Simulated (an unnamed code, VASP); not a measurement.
## Two plane-wave programs on Ga26As27

```
Ga As
1.0
     0.00000    8.48055    8.48055
     8.48055    0.00000    8.48055
     8.48055    8.48055    0.00000
Ga As
26 27
Cartesian
  2.7929 2.7906 0.0270
  5.6908 5.6888 0.0287
  2.7903 0.0277 2.7902
  5.6528 2.8251 2.8273
  8.4500 5.6899 2.7885
  5.6877 0.0267 5.6877
  8.4531 2.7925 5.6860
  11.3081 5.6522 5.6528
  0.0286 2.7902 2.7917
  2.8273 5.6507 2.8262
  5.6913 8.4468 2.7883
  2.8274 2.8246 5.6520
  5.6537 5.6513 5.6528
  8.4807 8.4785 5.6413
  5.6882 2.7899 8.4514
  8.4805 5.6410 8.4803
  11.3180 8.4785 8.4803
  0.0302 5.6874 5.6895
  2.7929 8.4485 5.6873
  5.6548 11.3060 5.6540
  2.7920 5.6859 8.4517
  5.6429 8.4778 8.4795
  8.4806 11.3146 8.4798
  5.6537 5.6525 11.3069
  8.4800 8.4786 11.3183
  11.3066 11.3058 11.3057
  1.3329 1.3341 1.3321
  4.2415 4.2388 1.4108
  7.1520 7.1521 1.3260
  4.2395 1.4087 4.2392
  7.0693 4.2399 4.2384
  9.8942 7.0647 4.2289
  7.1455 1.3357 7.1426
  9.8943 4.2284 7.0660
  12.7312 7.0655 7.0667
  1.4113 4.2378 4.2393
  4.2416 7.0669 4.2381
  7.0655 9.8917 4.2279
  4.2399 4.2382 7.0684
  7.0687 7.0661 7.0673
  9.8934 9.8901 7.0668
  7.0669 4.2273 9.8944
  9.8924 7.0663 9.8932
  12.7323 9.8910 9.8951
  1.3353 7.1454 7.1470
  4.2296 9.8910 7.0652
  7.0684 12.7294 7.0674
  4.2290 7.0655 9.8938
  7.0672 9.8902 9.8931
  9.8925 12.7298 9.8935
  7.0672 7.0651 12.7319
  9.8951 9.8917 12.7319
  12.7210 12.7179 12.7200
```

Alike in both runs: task single point; functional PBE; k mesh 1 × 1 × 1; occupations gaussian, width 0.05 eV; collinear spin.

|  | VASP | unnamed code |
| --- | --- | --- |
| version | VASP 6.6.1 | unnamed code |
| potentials or method | VASP PAW PBE potentials, release 64 (Ga_d, As) | scalar-relativistic, plane waves, PAW |
| plane-wave cutoff (eV) | 520 | 420 |
| valence electrons in the cell | 473 | 743 |

The unnamed code gave:

```
rms of the force components (eV/Å)                            : 0.010
net moment per atom (μB)                                      : 0.06
size of the moment on the site where the two differ most (μB) : 0.19
```

Which values does VASP return?

rms of the force components (eV/Å): 0.010; net moment per atom (μB): 0.06; size of the moment on the site where the two differ most (μB): 0.20.

Site moments also hang on the region over which each program counts them. Atom by atom the forces differ by 0.005 eV/Å (rms over components). VASP's potentials hold 473 valence electrons a cell and the unnamed code's 743, so a difference there can come from the potentials and not from the codes. The unnamed code's warnings: stability check not made.

The k mesh is coarse, so the values compare programs but aren't converged.

Time and hardware:

|  | VASP | unnamed code |
| --- | --- | --- |
| wall time | not given | 144 s |
| run on | 4 cores (one MPI rank each) | 8 threads |
| processor | Intel Xeon Platinum 8259CL (Skylake/Cascade Lake) | AMD EPYC 7R43 (Zen 3) |
| launch command | `mpirun -np 4 vasp_gam > vasp.out` | `dft run input.yaml --threads 8 --pin off --max-ram 16384MiB --backend cpu --events-out ev --progress --plain --runs-dir out` |

Each time is that of a single run on a host shared with other jobs, which can slow it. A run may also have computed things that aren't shown. The unnamed code was a development build. These times show the scale of the cost.
